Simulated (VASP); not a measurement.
# Ir (P6_3/mmc) in VASP: a series of runs, part 2 of 2

VASP 6.6.1. The steps go on from the part before.

## (4) Single point, r2SCAN

POSCAR reads:

```
Ir
1.0
    2.6653403988      0.0000000000      0.0000000000
   -1.3326701994      2.3082524951      0.0000000000
    0.0000000000      0.0000000000      4.7550262051
Ir
2
Direct
    0.6666666667      0.3333333333      0.7500000000
    0.3333333333      0.6666666667      0.2500000000
```

INCAR.step1 reads:

```
ALGO = Normal
EDIFF = 1E-4
ENCUT = 520
GGA = PE
ISMEAR = 0
LASPH = T
LCHARG = F
LREAL = F
LWAVE = T
NBANDS = 16
NELM = 100
PREC = Accurate
SIGMA = 0.15
```

INCAR.step2 reads:

```
ALGO = Normal
EDIFF = 1E-7
ENCUT = 520
ISIF = 2
ISMEAR = 0
ISTART = 1
LASPH = T
LCHARG = F
LMIXTAU = T
LREAL = F
LWAVE = F
METAGGA = R2SCAN
NBANDS = 16
NELM = 100
PREC = Accurate
SIGMA = 0.15
```

KPOINTS reads:

```
k-points
0
Gamma
  24 24 12
```

Potentials or basis: VASP PAW PBE potentials, release 64 (Ir).

Run with:

```bash
$ cat potpaw_PBE.64/Ir/POTCAR > POTCAR
$ cp INCAR.step1 INCAR
$ mpirun -np 1 vasp_std > vasp.out
$ cp INCAR.step2 INCAR
$ mpirun -np 1 vasp_std > vasp.out
```

OUTCAR:

```text
EDIFF = 1E-7
   ENCUT = 520
   ISIF = 2
   ISMEAR = 0
   ISTART = 1
   LASPH = T
   LREAL = F
   METAGGA = R2SCAN
   NELM = 100
   PREC = Accurate

 ion  position               nearest neighbor table
   1  0.667  0.333  0.750-   2 2.83   2 2.83   2 2.83   2 2.83   2 2.83   2 2.83
   2  0.333  0.667  0.250-   1 2.83   1 2.83   1 2.83   1 2.83   1 2.83   1 2.83

  LATTYP: Found a hexagonal cell.
 ALAT       =     2.6653403988
 C/A-ratio  =     1.7840221111

  Lattice vectors:

 A1 = (   2.6653403988,   0.0000000000,   0.0000000000)
 A2 = (  -1.3326701994,   2.3082524951,   0.0000000000)
 A3 = (   0.0000000000,   0.0000000000,   4.7550262051)

Analysis of symmetry for initial positions (statically):
=====================================================================
 Subroutine PRICEL returns:
 Original cell was already a primitive cell.

 Routine SETGRP: Setting up the symmetry group for a
 hexagonal supercell.

 Subroutine GETGRP returns: Found 24 space group operations
 (whereof 12 operations were pure point group operations)
 out of a pool of 24 trial point group operations.

The static configuration has the point symmetry D_3d.
 The point group associated with its full space group is D_6h.

Analysis of symmetry for dynamics (positions and initial velocities):
=====================================================================
 Subroutine PRICEL returns:
 Original cell was already a primitive cell.

 Routine SETGRP: Setting up the symmetry group for a
 hexagonal supercell.

 Subroutine GETGRP returns: Found 24 space group operations
 (whereof 12 operations were pure point group operations)
 out of a pool of 24 trial point group operations.

The dynamic configuration has the point symmetry D_3d.
 The point group associated with its full space group is D_6h.

 Subroutine INISYM returns: Found 24 space group operations
 (whereof 12 operations are pure point group operations),
 and found     1 'primitive' translations

[... 112 lines left out ...]
   IMIX   =      4    mixing-type and parameters
     AMIX     =   0.40;   BMIX     =  1.00
     AMIX_MAG =   1.60;   BMIX_MAG =  1.00
  volume/ion in A,a.u.               =      14.63        98.71
  Fermi-wavevector in a.u.,A,eV,Ry     =   1.392417  2.631287 26.379323  1.938826
  Thomas-Fermi vector in A             =   2.516162
   LORBIT       =      0    0 simple, 1 ext, 2 COOP (PROOUT), +10 PAW based schemes
   METAGGA = R2SCAN    functional components
   LHFCALC =     F    Hartree Fock is set to
   AEXX    =    0.0000 exact exchange contribution
   IVDW    =     0    specifies the selected vdW correction
   LEPSILON=     F    determine dielectric tensor
   LRPA    =     F    only Hartree local field effects (RPA)
 non-spin polarized calculation
 Gauss-broadening in eV      SIGMA  =   0.15
  energy-cutoff  :      520.00
  volume of cell :       29.25
 maximum number of plane-waves:       810
 NGX is ok and might be reduce to    20

 number of electron      18.0000000 magnetization

 Free energy of the ion-electron system (eV)
  ---------------------------------------------------
  ext. energy  EPLUGINS =         0.00000000
  ---------------------------------------------------
  free energy    TOTEN  =      -104.36737194 eV

  energy without entropy =     -104.34016226  energy(sigma->0) =     -104.35376710

 E-fermi :   9.5971     XC(G=0): -15.0853

 val. band max:        9.5970428738   @ k =   0.2083   0.0000   0.5000
 cond. band min:       9.5971089430   @ k =   0.2083   0.2083   0.0833
 fundamental gap:      0.0000660691
 Fermi energy:         9.5970992633

 k-point     1 :       0.0000    0.0000    0.0000
  band No.  band energies     occupation
      1      -1.5528      2.00000
      2       1.2596      2.00000
      3       4.9485      2.00000
      4       5.9458      2.00000
      5       5.9458      2.00000
      6       6.3845      2.00000
[... 433 lines left out ...]
      3       2.8705      2.00000
      4       5.6449      2.00000
      5       6.3245      2.00000
      6       6.3631      2.00000
[... 8 lines left out ...]
     15      21.0990      0.00000
     16      23.0479      0.00000

 [... further k-points ...]

------------------------ aborting loop because EDIFF is reached ----------------------------------------

  FORCE on cell =-STRESS in cart. coord.  units (eV):
  Direction    XX          YY          ZZ          XY          YZ          ZX
  --------------------------------------------------------------------------------------
  -------------------------------------------------------------------------------------
  Total        1.4933699      1.4933699     -4.5149816      0.0000000      0.0000000      0.0000000
  in kB       81.7879000     81.7879000   -247.2735447      0.0000000      0.0000000      0.0000000
  external PRESSURE =     -27.8992482 kB  Pullay stress =       0.0000000 kB

 VOLUME and BASIS-vectors are now :
 -----------------------------------------------------------------------------
  energy-cutoff  :      520.00
  volume of cell :       29.25
      direct lattice vectors                 reciprocal lattice vectors
     2.665340399  0.000000000  0.000000000     0.375186599  0.216614084  0.000000000
    -1.332670199  2.308252495  0.000000000     0.000000000  0.433228168  0.000000000
     0.000000000  0.000000000  4.755026205     0.000000000  0.000000000  0.210303783

 POSITION                                       TOTAL-FORCE (eV/Angst)
 -----------------------------------------------------------------------------------
      1.33267      0.76942      3.56627         0.000000     -0.000000      0.000000
     -0.00000      1.53883      1.18876        -0.000000      0.000000      0.000000
 -----------------------------------------------------------------------------------
    total drift:                               -0.000000      0.000000     -0.000000

  FREE ENERGIE OF THE ION-ELECTRON SYSTEM (eV)
  ---------------------------------------------------
  free  energy   TOTEN  =      -104.3673719436 eV

  energy  without entropy=     -104.3401622553  energy(sigma->0) =     -104.35376710
```

It took 15 min on 1 thread of Intel Xeon 8259CL, shared host; peak memory 0.29 GiB.

Results:

```yaml
Free_energy: -104.3674 eV
Pressure: -2.8 GPa
Band_gap_on_the_k_mesh: zero (bands 9 and 10 overlap by 3.60 eV)
```

Caveat: the stress differs along the axes, from -25 to 8 GPa; the PAW data sets were made with another functional, which shifts forces and pressure a little; spin-orbit coupling is left out, which moves the levels of the heavy elements.

## (5) Overview

| cell | gap on the mesh (eV) | pressure (GPa) |
| --- | --- | --- |
| a = 2.589, b = 2.589, c = 5.039 Å, angles 90.0, 90.0, 120.0°, 2 atoms | none | 8.7 |
| a = 2.829, b = 2.829, c = 4.221 Å, angles 90.0, 90.0, 120.0°, 2 atoms | none | -3.3 |
| a = 2.665, b = 2.665, c = 4.755 Å, angles 90.0, 90.0, 120.0°, 2 atoms | none | -2.8 |

Alike in all rows: task single point; level r2SCAN; potentials or basis VASP PAW PBE potentials, release 64 (Ir); no spin polarisation; k mesh 24 × 24 × 12; cutoff (eV) 520; smearing gaussian 0.15 eV.

Caveats: the PAW data sets were made with another functional, which shifts forces and pressure a little; spin-orbit coupling is left out, which moves the levels of the heavy elements; the stress differs along the axes, from -36 to 31 GPa (at least some runs); the stress differs along the axes, from -11 to 13 GPa (at least some runs); the stress differs along the axes, from -25 to 8 GPa (at least some runs).

Total energies depend on the potentials used, so only differences within one code and one set of settings carry meaning.
